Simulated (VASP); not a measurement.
# NiO2 (P-3m1) in VASP: relaxation of cell and atoms with PBEsol

Aim: the relaxation of cell and atoms of NiO2 with PBEsol.

Program: VASP 6.6.1. These are calculated values, not measurements. Logs are shortened: lines on timing, memory, paths and dates and some standing lists are left out, and cuts for length are marked.

**1. The cell of the first run**

Symmetry: P-3m1, No. 164, trigonal system. Conventional cell: a = 2.799 Å, b = 2.799 Å, c = 4.618 Å, α = 90.00°, β = 90.00°, γ = 120.00°. Within 2.5 Å of Ni (site symmetry -3m) lie 6 O at 1.88 Å. O (site symmetry 3m) has 3 Ni at 1.88 Å and 3 O at 2.50 Å within 2.5 Å.

**2. Relaxation of cell and atoms, PBEsol**

INCAR reads:

```
  PREC = Accurate
  ENCUT = 700
  EDIFF = 1E-7
  ISMEAR = 0
  SIGMA = 0.02
  LREAL = False
  LASPH = True
  NELM = 120
  ALGO = Normal
  ISIF = 3
  LWAVE = False
  LCHARG = False
  GGA = PS
  IBRION = 2
  NSW = 100
  EDIFFG = -0.005
  GGA_COMPAT = False
  NELMIN = 4
```

KPOINTS reads:

```
Automatic mesh
0
Gamma
  12 12 6
```

POSCAR reads:

```
NiO2
1.0
    2.7987818650      0.0000000000      0.0000000000
   -1.3993909325      2.4238161948      0.0000000000
    0.0000000000      0.0000000000      4.6182730000
Ni O
1 2
Direct
    0.0000000000      0.0000000000      0.5000000000
    0.6666666700      0.3333333300      0.7060390000
    0.3333333300      0.6666666700      0.2939610000
```

Potentials or basis: VASP PAW PBE potentials, release 64 (Ni_sv_GW, O).

On the command line:

```sh
> cat potpaw_PBE.64/Ni_sv_GW/POTCAR potpaw_PBE.64/O/POTCAR > POTCAR
> mpirun -np 1 vasp_std > vasp.out
```

OUTCAR:

```text
PREC = Accurate
   ENCUT = 700
   EDIFF = 1E-7
   ISMEAR = 0
   LREAL = False
   LASPH = True
   NELM = 120
   ISIF = 3
   GGA = PS
   IBRION = 2
   NSW = 100
   EDIFFG = -0.005
   NELMIN = 4

 ion  position               nearest neighbor table
   1  0.000  0.000  0.500-   2 1.88   3 1.88   2 1.88   3 1.88   2 1.88   3 1.88
   2  0.667  0.333  0.706-   1 1.88   1 1.88   1 1.88
   3  0.333  0.667  0.294-   1 1.88   1 1.88   1 1.88

  LATTYP: Found a hexagonal cell.
 ALAT       =     2.7987818650
 C/A-ratio  =     1.6501010878

  Lattice vectors:

 A1 = (   2.7987818650,   0.0000000000,   0.0000000000)
 A2 = (  -1.3993909325,   2.4238161948,   0.0000000000)
 A3 = (   0.0000000000,   0.0000000000,   4.6182730000)

Analysis of symmetry for initial positions (statically):
=====================================================================
 Subroutine PRICEL returns:
 Original cell was already a primitive cell.

 Routine SETGRP: Setting up the symmetry group for a
 hexagonal supercell.

 Subroutine GETGRP returns: Found 12 space group operations
 (whereof 12 operations were pure point group operations)
 out of a pool of 24 trial point group operations.

The static configuration has the point symmetry D_3d.

Analysis of symmetry for dynamics (positions and initial velocities):
=====================================================================
 Subroutine PRICEL returns:
 Original cell was already a primitive cell.

 Routine SETGRP: Setting up the symmetry group for a
 hexagonal supercell.

 Subroutine GETGRP returns: Found 12 space group operations
 (whereof 12 operations were pure point group operations)
 out of a pool of 24 trial point group operations.

The dynamic configuration has the point symmetry D_3d.

 Subroutine INISYM returns: Found 12 space group operations
 (whereof 12 operations are pure point group operations),
 and found     1 'primitive' translations

----------------------------------------------------------------------------------------

                                     Primitive cell

  volume of cell :      31.3291

  direct lattice vectors                    reciprocal lattice vectors
     2.798781865  0.000000000  0.000000000     0.357298299  0.206286269  0.000000000
[... 108 lines left out ...]
     AMIX_MAG =   1.60;   BMIX_MAG =  1.00
  volume/ion in A,a.u.               =      10.44        70.47
  Fermi-wavevector in a.u.,A,eV,Ry     =   1.613612  3.049285 35.426087  2.603744
  Thomas-Fermi vector in A             =   2.708654
   LORBIT       =      0    0 simple, 1 ext, 2 COOP (PROOUT), +10 PAW based schemes
   GGA     = PS    functional components
   LHFCALC =     F    Hartree Fock is set to
   AEXX    =    0.0000 exact exchange contribution
   IVDW    =     0    specifies the selected vdW correction
   LEPSILON=     F    determine dielectric tensor
   LRPA    =     F    only Hartree local field effects (RPA)
 conjugate gradient relaxation of ions
 non-spin polarized calculation
 Gauss-broadening in eV      SIGMA  =   0.02
  energy-cutoff  :      700.00
  volume of cell :       31.33
 maximum number of plane-waves:      1338
   NGX = 13   NGY = 13   NGZ = 19

--------------------------------------- Ionic step        1  -------------------------------------------

 number of electron      30.0000002 magnetization

 Free energy of the ion-electron system (eV)
  ---------------------------------------------------
  ext. energy  EPLUGINS =         0.00000000
  ---------------------------------------------------
  free energy    TOTEN  =       -19.77259112 eV

  energy without entropy =      -19.77259112  energy(sigma->0) =      -19.77259112

------------------------ aborting loop because EDIFF is reached ----------------------------------------

  FORCE on cell =-STRESS in cart. coord.  units (eV):
  Direction    XX          YY          ZZ          XY          YZ          ZX
  --------------------------------------------------------------------------------------
  -------------------------------------------------------------------------------------
  Total       -0.9054638     -0.9054638     -0.8939152      0.0000000      0.0000000      0.0000000
  in kB      -46.3055814    -46.3055814    -45.7149816      0.0000000      0.0000000      0.0000000
  external PRESSURE =     -46.1087148 kB  Pullay stress =       0.0000000 kB
[... 92 lines left out ...]
  FREE ENERGIE OF THE ION-ELECTRON SYSTEM (eV)
  ---------------------------------------------------
  free  energy   TOTEN  =       -19.7845439215 eV

  energy  without entropy=      -19.7845439215  energy(sigma->0) =      -19.78454392

[... ionic steps 4 to 17 ...]

--------------------------------------- Ionic step       18  -------------------------------------------

 number of electron      30.0000022 magnetization

------------------------ aborting loop because EDIFF is reached ----------------------------------------
[... 69 lines left out ...]
--------------------------------------- Ionic step       20  -------------------------------------------

 number of electron      30.0000022 magnetization

 Free energy of the ion-electron system (eV)
  ---------------------------------------------------
  ext. energy  EPLUGINS =         0.00000000
  ---------------------------------------------------
  free energy    TOTEN  =       -19.78510770 eV

  energy without entropy =      -19.78510770  energy(sigma->0) =      -19.78510770

 E-fermi :   2.6206     XC(G=0): -11.4092

 val. band max:        2.4555621178   @ k =   0.0833   0.0833   0.5000
 cond. band min:       3.3667965997   @ k =   0.2500   0.0000   0.3333
 fundamental gap:      0.9112344818
 Fermi energy:         2.6205877214

 k-point     1 :       0.0000    0.0000    0.0000
  band No.  band energies     occupation
      1    -101.5509      2.00000
      2     -62.1300      2.00000
      3     -62.1300      2.00000
      4     -61.8502      2.00000
      5     -17.4027      2.00000
      6     -14.7550      2.00000
[... 505 lines left out ...]
      6     -14.8410      2.00000
[... 11 lines left out ...]
     18      11.5325      0.00000
     19      14.5476      0.00000

 [... further k-points ...]

------------------------ aborting loop because EDIFF is reached ----------------------------------------

  FORCE on cell =-STRESS in cart. coord.  units (eV):
  Direction    XX          YY          ZZ          XY          YZ          ZX
  --------------------------------------------------------------------------------------
  -------------------------------------------------------------------------------------
  Total        0.0082263      0.0082263      0.0064367      0.0000000      0.0000000      0.0000000
  in kB        0.4316984      0.4316984      0.3377855      0.0000000      0.0000000      0.0000000
  external PRESSURE =       0.4003941 kB  Pullay stress =       0.0000000 kB
[... 18 lines left out ...]
  FREE ENERGIE OF THE ION-ELECTRON SYSTEM (eV)
  ---------------------------------------------------
  free  energy   TOTEN  =       -19.7851077038 eV

  energy  without entropy=      -19.7851077038  energy(sigma->0) =      -19.78510770

 reached required accuracy - stopping structural energy minimisation
```

OSZICAR:

```text
N       E                     dE             d eps       ncg     rms          rms(c)
DAV:   1     0.371454708151E+03    0.37145E+03   -0.22507E+04  5841   0.587E+03
DAV:   2     0.459146656165E+00   -0.37100E+03   -0.35594E+03  6007   0.113E+03
DAV:   3    -0.327500761878E+02   -0.33209E+02   -0.32124E+02  6186   0.418E+02
[... 188 lines left out ...]
DAV:   2    -0.197851514264E+02   -0.27323E-04   -0.46420E-04  5734   0.181E+00    0.616E-02
DAV:   3    -0.197851104104E+02    0.41016E-04   -0.21576E-04  5614   0.123E+00    0.136E-02
DAV:   4    -0.197851078875E+02    0.25230E-05   -0.11744E-05  6080   0.150E-01    0.315E-03
DAV:   5    -0.197851077525E+02    0.13493E-06   -0.56455E-07  5160   0.230E-02    0.171E-03
DAV:   6    -0.197851077038E+02    0.48724E-07   -0.85894E-08  2554   0.148E-02
  20 F= -.19785108E+02 E0= -.19785108E+02  d E =-.196988E-05
```

It took 8.1 min on 1 thread of Intel Xeon 6975P-C (Granite Rapids), shared host; peak memory 0.27 GiB.

Results:

- Free energy: -19.7851 eV
- Relaxed volume: 10.18 Å³/atom
- Relaxed cell: a = 2.787 Å, b = 2.787 Å, c = 4.538 Å, α = 90.00°, β = 90.00°, γ = 120.00°
- Space group after relaxing (to 0.1 Å): P-3m1 (No. 164)
- Energy gained by relaxing: 4.2 meV/atom
- Ionic steps: 20
- Pressure after relaxing: 0.0 GPa
- Band gap on the k mesh: 0.91 eV (least direct gap 1.14 eV)

Step by step:
| step | energy change (eV) | largest force (eV/Å) | pressure (GPa) | volume (Å³) |
| --- | --- | --- | --- | --- |
| 1 | 0.0000 | 0.4369 | -4.61 | 31.33 |
| 2 | 0.0144 | 0.5994 | 7.92 | 29.99 |
| 3 | -0.0120 | 0.0405 | 0.09 | 30.78 |
| 4 | -0.0120 | 0.0318 | 0.21 | 30.77 |
| 5 | -0.0123 | 0.0039 | 0.05 | 30.80 |
| 6 | -0.0124 | 0.0092 | 0.02 | 30.81 |
| 7 | -0.0124 | 0.0109 | 0.01 | 30.81 |
| 8 | -0.0124 | 0.0010 | -0.10 | 30.82 |
| 9 | -0.0124 | 0.0004 | -0.11 | 30.82 |
| 10 | -0.0124 | 0.0001 | -0.13 | 30.81 |
| 11 | -0.0124 | 0.0008 | -0.11 | 30.79 |
| 12 | -0.0125 | 0.0001 | -0.08 | 30.75 |
| 13 | -0.0125 | 0.0008 | 0.04 | 30.67 |
| 14 | -0.0125 | 0.0027 | 0.25 | 30.51 |
| 15 | -0.0125 | 0.0021 | 0.12 | 30.61 |
| 16 | -0.0125 | 0.0016 | 0.05 | 30.60 |
| 17 | -0.0125 | 0.0121 | -0.09 | 30.57 |
| 18 | -0.0125 | 0.0103 | -0.09 | 30.55 |
| 19 | -0.0125 | 0.0080 | -0.07 | 30.53 |
| 20 | -0.0125 | 0.0013 | 0.04 | 30.53 |

Final structure:
```
Ni O
1.0
     2.78736    0.00000    0.00000
    -1.39368    2.41392    0.00000
     0.00000    0.00000    4.53750
Ni O
1 2
Cartesian
  0.0000 0.0000 2.2688
  1.3937 0.8046 3.2017
  0.0000 1.6093 1.3358
```

Caveat: the PAW data sets were made with another functional, which shifts forces and pressure a little; the run has no spin polarisation.
